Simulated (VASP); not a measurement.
A run of VASP 6.6.1 is set up as follows.

The input POSCAR:

```
NaH
1.0
    0.0000000000      2.3975116371      2.3975116371
    2.3975116371      0.0000000000      2.3975116371
    2.3975116371      2.3975116371      0.0000000000
Na H
1 1
Direct
    0.0000000000      0.0000000000      0.0000000000
    0.5000000000      0.5000000000      0.5000000000
```

The input INCAR.step1:

```
ALGO = Normal
EDIFF = 1E-5
ENCUT = 550
GGA = PE
GGA_COMPAT = F
ISMEAR = 0
LASPH = T
LCHARG = F
LREAL = F
LWAVE = T
NBANDS = 11
NELM = 120
PREC = Accurate
SIGMA = 0.01
```

Contents of INCAR.step2:

```
ALGO = Normal
EDIFF = 1E-6
ENCUT = 550
GGA_COMPAT = F
ISIF = 2
ISMEAR = 0
ISTART = 1
LASPH = T
LCHARG = F
LMIXTAU = T
LREAL = F
LWAVE = F
METAGGA = R2SCAN
NBANDS = 11
NELM = 120
PREC = Accurate
SIGMA = 0.01
```

Contents of KPOINTS:

```
k-points
0
Gamma
  6 6 6
```

Potentials or basis: VASP PAW PBE potentials, release 64 (Na_pv, H).

The run is started by

```console
$ cat potpaw_PBE.64/Na_pv/POTCAR potpaw_PBE.64/H/POTCAR > POTCAR
$ cp INCAR.step1 INCAR
$ mpirun -np 1 vasp_std > vasp.out
$ cp INCAR.step2 INCAR
$ mpirun -np 1 vasp_std > vasp.out
```

(1) Estimate the pressure.

(2) What does it give for the band gap on the k mesh?

Answers

(1) -0.3 GPa.

(2) 4.46 eV (least direct gap 5.26 eV).

Caveat: the PAW data sets were made with another functional, which shifts forces and pressure a little.

The r2SCAN single point behind this (2 atoms in its input) took 23 s on one MPI rank of Intel Xeon Platinum 8259CL (Skylake/Cascade Lake). The host was shared with other jobs.
